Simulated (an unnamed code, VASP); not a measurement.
**O: VASP beside the unnamed code**

```
O
1.0
     9.00000    0.00000    0.00000
     0.00000    9.50000    0.00000
     0.00000    0.00000   10.00000
O
2
Direct
  0.50000 0.50000 0.43850
  0.50000 0.50000 0.56150
```

Alike in both runs: task relaxation of the atoms; functional r2SCAN; k mesh 1 × 1 × 1; occupations gaussian, width 0.02 eV; collinear spin.

```csv
,VASP,unnamed code
version,VASP 6.6.1,unnamed code
potentials or method,"VASP PAW PBE potentials, release 64 (O), cutoff 520 eV","plane waves, PAW"
valence electrons in the cell,12,12
```

```tsv
	VASP	unnamed code	unnamed code less VASP
net moment per atom (μB)	1.00	1.00	0.000
size of the moment on the site where the two differ most (μB)	0.83	0.57	-0.261
```

VASP's potentials were made for PBE, not for r2SCAN. Site moments also hang on the region over which each program counts them. The unnamed code's warnings: end state compared, stress scf threshold loose.

Noted on VASP's run: the standard files for N, O and F lose accuracy on very short bonds.
